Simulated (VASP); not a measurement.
# CdSe in VASP: single point with PBEsol

Aim: the single point of CdSe with PBEsol.

Everything below comes from runs of VASP 6.6.1. Logs are shortened: lines on timing, memory, paths and dates and some standing lists are left out, and cuts for length are marked.

## Step 1: The cell of the first run

The typed cell holds 8 atoms: a = 7.984 Å, b = 7.967 Å, c = 4.001 Å, α = 59.86°, β = 59.93°, γ = 59.76°.

## Step 2: Single point, PBEsol

INCAR reads:

```
PREC = Accurate ; ENCUT = 520
EDIFF = 1E-6 ; ISMEAR = -1
SIGMA = 0.05 ; LREAL = F
LASPH = T ; NELM = 80
ALGO = Normal ; ISIF = 2
LWAVE = F ; LCHARG = F
GGA = PS ; NBANDS = 46
```

KPOINTS reads:

```
Automatic mesh
0
Gamma
  6 6 6
```

POSCAR reads:

```
CdSe
1.0
    0.0130508526      5.6448773967      5.6468403690
    5.6324139474      0.0253610346      5.6344026365
    2.8291263646      2.8289520642     -0.0000915837
Cd Se
4 4
Direct
   -0.0025524566     -0.0021463016     -0.0027437677
   -0.0025337686      0.4978435541     -0.0027605642
    0.4974703039     -0.0021596978     -0.0027470366
    0.4974468598      0.4978497568     -0.0027453433
    0.2565720060      0.2479221095      0.4598102426
    0.2383405685      0.7478648466      0.4781510761
    0.7565607412      0.2478451726      0.5163320170
    0.7383412202      0.7477709494      0.5347077823
```

Potentials or basis: VASP PAW PBE potentials, release 64 (Cd, Se).

Started as:

```
> cat potpaw_PBE.64/Cd/POTCAR potpaw_PBE.64/Se/POTCAR > POTCAR
> mpirun -np 1 vasp_std > vasp.out
```

OUTCAR:

```text
PREC = Accurate
   ENCUT = 520
   EDIFF = 1E-6
   ISMEAR = -1
   LREAL = F
   LASPH = T
   NELM = 80
   ISIF = 2
   GGA = PS

 ion  position               nearest neighbor table
   1  0.997  0.998  0.997-   6 2.71   7 2.71   8 2.87   5 2.87   7 2.88   6 2.88
   2  0.997  0.498  0.997-   5 2.77   8 2.77   6 2.77   7 2.77   5 2.93   8 2.93
   3  0.497  0.998  0.997-   8 2.71   5 2.71   7 2.87   6 2.87   8 2.88   5 2.88
   4  0.497  0.498  0.997-   6 2.77   7 2.77   5 2.77   8 2.77   7 2.93   6 2.93
   5  0.257  0.248  0.460-   3 2.71   2 2.77   4 2.77   1 2.87   3 2.88   2 2.93
   6  0.238  0.748  0.478-   1 2.71   4 2.77   2 2.77   3 2.87   1 2.88   4 2.93
   7  0.757  0.248  0.516-   1 2.71   4 2.77   2 2.77   3 2.87   1 2.88   4 2.93
   8  0.738  0.748  0.535-   3 2.71   2 2.77   4 2.77   1 2.87   3 2.88   2 2.93

  LATTYP: Found a triclinic cell.
 ALAT       =     6.9099607268
 B/A-ratio  =     1.1500930215
 C/A-ratio  =     0.5789997638
 COS(alpha) =     0.0000172041
 COS(beta)  =     0.0000518292
 COS(gamma) =     0.5776094957

  Lattice vectors:

 A1 = (  -2.8160755120,   2.8159253325,   5.6469319527)
 A2 = (  -5.6193630948,   5.6195163621,   0.0124377325)
 A3 = (  -2.8291263646,  -2.8289520642,   0.0000915837)

Analysis of symmetry for initial positions (statically):
=====================================================================
 Subroutine PRICEL returns:
 Original cell was already a primitive cell.

 Routine SETGRP: Setting up the symmetry group for a
 triclinic supercell.

 Subroutine GETGRP returns: Found  1 space group operations
 (whereof  1 operations were pure point group operations)
 out of a pool of  2 trial point group operations.

The static configuration has the point symmetry C_1 .

Analysis of symmetry for dynamics (positions and initial velocities):
=====================================================================
 Subroutine PRICEL returns:
 Original cell was already a primitive cell.

 Routine SETGRP: Setting up the symmetry group for a
 triclinic supercell.

 Subroutine GETGRP returns: Found  1 space group operations
 (whereof  1 operations were pure point group operations)
 out of a pool of  2 trial point group operations.

The dynamic configuration has the point symmetry C_1 .

[... 110 lines left out ...]
   EDIFF  = 0.1E-05   stopping-criterion for ELM
   LREAL  =      F    real-space projection
   EDIFFG = 0.1E-04   stopping-criterion for IOM
   NSW    =      0    number of steps for IOM
   IBRION =     -1    ionic relax: 0-MD 1-quasi-New 2-CG
   NFREE  =      0    steps in history (QN), initial steepest desc. (CG)
   ISIF   =      2    stress and relaxation
   ISYM   =      2    0-nonsym 1-usesym 2-fastsym
   POTIM  = 0.5000    time-step for ionic-motion
   TEBEG  =    0.0;   TEEND  =   0.0 temperature during run
   PSTRESS=    0.0 pullay stress
   NELECT =      72.0000    total number of electrons
   NUPDOWN=      -1.0000    fix difference up-down
   EMIN   =  10.00;   EMAX   =-10.00  energy-range for DOS
   EFERMI =   0.00;   METHOD = LEGACY
   ISMEAR =    -1;   SIGMA  =   0.05  broadening in eV -4-tet -1-fermi 0-gaus
   EFERMI_NEDOS =   21; number of points for ismear=-14 and -15
   IALGO  =     38    algorithm
   IMIX   =      4    mixing-type and parameters
     AMIX     =   0.40;   BMIX     =  1.00
     AMIX_MAG =   1.60;   BMIX_MAG =  1.00
  volume/ion in A,a.u.               =      22.42       151.29
  Fermi-wavevector in a.u.,A,eV,Ry     =   1.207686  2.282196 19.844171  1.458505
  Thomas-Fermi vector in A             =   2.343316
   LORBIT       =      0    0 simple, 1 ext, 2 COOP (PROOUT), +10 PAW based schemes
   GGA     = PS    functional components
   LHFCALC =     F    Hartree Fock is set to
   AEXX    =    0.0000 exact exchange contribution
   IVDW    =     0    specifies the selected vdW correction
   LEPSILON=     F    determine dielectric tensor
   LRPA    =     F    only Hartree local field effects (RPA)
 non-spin polarized calculation
  energy-cutoff  :      520.00
  volume of cell :      179.35
 maximum number of plane-waves:      4854
   NGX = 29   NGY = 29   NGZ = 15

 number of electron      72.0000012 magnetization

 Free energy of the ion-electron system (eV)
  ---------------------------------------------------
  ext. energy  EPLUGINS =         0.00000000
  ---------------------------------------------------
  free energy    TOTEN  =       -23.97633804 eV

  energy without entropy =      -23.97076519  energy(sigma->0) =      -23.97355161

 E-fermi :   2.7998     XC(G=0): -10.4582

 val. band max:        2.6608243135   @ k =   0.5000   0.0000   0.1667
 cond. band min:       2.8732700054   @ k =   0.1667   0.1667   0.0000
 fundamental gap:      0.2124456918
 Fermi energy:         2.7998198274

 k-point     1 :       0.0000    0.0000    0.0000
  band No.  band energies     occupation
      1     -10.6526      2.00000
      2      -9.7607      2.00000
      3      -9.5824      2.00000
      4      -9.5819      2.00000
      5      -5.6289      2.00000
      6      -5.6182      2.00000
[... 1165 lines left out ...]
     45       8.5658      0.00000
     46       9.2349      0.00000

 [... further k-points ...]

------------------------ aborting loop because EDIFF is reached ----------------------------------------

  FORCE on cell =-STRESS in cart. coord.  units (eV):
  Direction    XX          YY          ZZ          XY          YZ          ZX
  --------------------------------------------------------------------------------------
  -------------------------------------------------------------------------------------
  Total        0.5223815      0.5233195      0.4973490     -0.0094270     -0.0032154      0.0032571
  in kB        4.6666307      4.6750100      4.4430061     -0.0842153     -0.0287248      0.0290970
  external PRESSURE =       4.5948822 kB  Pullay stress =       0.0000000 kB

 VOLUME and BASIS-vectors are now :
 -----------------------------------------------------------------------------
  energy-cutoff  :      520.00
  volume of cell :      179.35
      direct lattice vectors                 reciprocal lattice vectors
     0.013050853  5.644877397  5.646840369    -0.088874795  0.088883134  0.088443354
     5.632413947  0.025361035  5.634402636     0.089073852 -0.089076464  0.088839633
     2.829126365  2.828952064 -0.000091584     0.176541809  0.176929360 -0.177275875

 POSITION                                       TOTAL-FORCE (eV/Angst)
 -----------------------------------------------------------------------------------
      8.45471      8.47697     11.25465        -0.000122     -0.000098      0.000036
      5.63840      8.46434      8.43749         0.000013      0.000046     -0.000058
      8.44810      5.65465      8.43128         0.000199     -0.000107     -0.000076
      5.63195      5.64184      5.61400        -0.000041     -0.000007      0.000161
      2.70061      2.75539      2.84567         0.011588      0.005709     -0.004896
      5.56814      2.71704      5.55960         0.005788      0.011734      0.004558
      2.86661      5.73766      5.66859        -0.005591     -0.011481     -0.004479
      5.73415      5.69947      8.38249        -0.011835     -0.005796      0.004752
 -----------------------------------------------------------------------------------
    total drift:                               -0.000374     -0.000002      0.000087

  FREE ENERGIE OF THE ION-ELECTRON SYSTEM (eV)
  ---------------------------------------------------
  free  energy   TOTEN  =       -23.9763380399 eV

  energy  without entropy=      -23.9707651881  energy(sigma->0) =      -23.97355161
```

stdout:

```text
POSCAR found type information on POSCAR CdSe
 POSCAR found :  2 types and       8 ions
 scaLAPACK will be used
 -----------------------------------------------------------------------------
|                                                                             |
|                                                                             |
|     You enforced a specific xc type in the INCAR file but a different       |
|     I HOPE YOU KNOW WHAT YOU ARE DOING!                                     |
|                                                                             |
 -----------------------------------------------------------------------------

 LDA part: xc-table for (Slater+PW92), standard interpolation
 POSCAR, INCAR and KPOINTS ok, starting setup
 FFT: planning ... GRIDC
 FFT: planning ... GRID_SOFT
 FFT: planning ... GRID
 WAVECAR not read
 entering main loop
```

Run time: 19 min. Hardware: 1 thread of Oxide Virtual Turin-like, shared host; peak memory 0.78 GiB.

Results:

* Free energy: -23.9763 eV
* Pressure: 0.5 GPa
* Largest force: 0.014 eV/Å
* Band gap on the k mesh: 0.21 eV

Forces in eV/Å, atoms in the order of the input:
```
Cd   0.000  0.000  0.000
Cd   0.000  0.000  0.000
Cd   0.000  0.000  0.000
Cd   0.000  0.000  0.000
Se   0.012  0.006 -0.005
Se   0.006  0.012  0.005
Se  -0.006 -0.011 -0.004
Se  -0.012 -0.006  0.005
```

Caveat: semilocal functionals underestimate gaps, and a narrow one can read as zero; the PAW data sets were made with another functional, which shifts forces and pressure a little. A k mesh can miss the band edges.
